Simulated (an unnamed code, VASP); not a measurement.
## Two plane-wave programs on GaN

INCAR

```
SYSTEM = GaN
ALGO = Normal ; EDIFF = 1E-6
ENCUT = 520 ; GGA = PE
ISIF = 2 ; ISMEAR = 0
LASPH = .TRUE. ; LCHARG = .FALSE.
LREAL = .FALSE. ; LWAVE = .FALSE.
NBANDS = 26 ; NELM = 100
PREC = Accurate ; SIGMA = 0.05
```

The input KPOINTS:

```
k-points
0
G
  12 12 6
  0 0 0
```

Contents of POSCAR:

```
GaN
1.0
    3.3149817792      0.0000000000      0.0000000000
   -1.6574908896      2.8708584339      0.0000000000
    0.0000000000      0.0000000000      5.4003213440
Ga N
2 2
Direct
    0.3333333333      0.6666666667      0.9991316867
    0.6666666667      0.3333333333      0.4991316867
    0.3333333333      0.6666666667      0.3758683133
    0.6666666667      0.3333333333      0.8758683133
```

Input for the unnamed code:

```yaml
crystal:
  lattice:
    - [3.3149817792, 0.0, 0.0]
    - [-1.6574908896, 2.8708584339, 0.0]
    - [0.0, 0.0, 5.400321344]
  atoms:
    - { symbol: Ga, position: [0.3333333333, 0.6666666667, 0.9991316867] }
    - { symbol: Ga, position: [0.6666666667, 0.3333333333, 0.4991316867] }
    - { symbol: "N", position: [0.3333333333, 0.6666666667, 0.3758683133] }
    - { symbol: "N", position: [0.6666666667, 0.3333333333, 0.8758683133] }
basis:
  ecutwfc: 420
kpoints:
  mp_grid: { grid: [12, 12, 6] }
hamiltonian:
  xc: pbe
scf:
  occupations: { method: gaussian, width: 0.05 }
output:
  forces: true
  stress: true
  eigenvalues: true
  write_density: true
  write_potential: true
  elf: true
  volumetric_format: npy
```

Change from the starting cell: strain +0.030 along x and y, +0.030 along z, atoms carried along.

Alike in both runs: task single point; functional PBE; k mesh 12 × 12 × 6; occupations gaussian, width 0.05 eV; no spin polarisation.

|  | VASP | unnamed code |
| --- | --- | --- |
| version | VASP 6.6.1 | unnamed code |
| potentials or method | VASP PAW PBE potentials, release 64 (Ga_d, N) | scalar-relativistic, plane waves, PAW |
| plane-wave cutoff (eV) | 520 | 420 |
| valence electrons in the cell | 36 | 36 |

```csv
,VASP,unnamed code,unnamed code less VASP
gap on the k mesh at the Fermi level (eV),1.13,1.13,0.000
least direct gap on the mesh (eV),1.13,1.13,0.000
pressure (GPa),-12.2,-12.5,-0.29
"traceless stress, the component that is largest in VASP (GPa)",0.09,0.08,-0.009
rms of the force components (eV/Å),0.007,0.007,+0.0003
```

Atom by atom the forces differ by 0.000 eV/Å (rms over components). With one functional, cell and mesh, what is left measures potentials, basis and numerics.

Run times:

|  | unnamed code | VASP |
| --- | --- | --- |
| wall time | 1.6 s | not given |
| run on | 2 threads | 1 core |
| processor | AMD EPYC 9R45 (Zen 5) | Intel Xeon 8259CL |
| launch command | `dft run input.yaml --threads 2 --pin off --max-ram 5120MiB --backend cpu --events-out ev --progress --plain --runs-dir out` | `mpirun -np 1 vasp_std > vasp.out` |

Each run was timed once on a shared host, so it is rough. A time includes anything else that the run computed. The unnamed code was a development build.
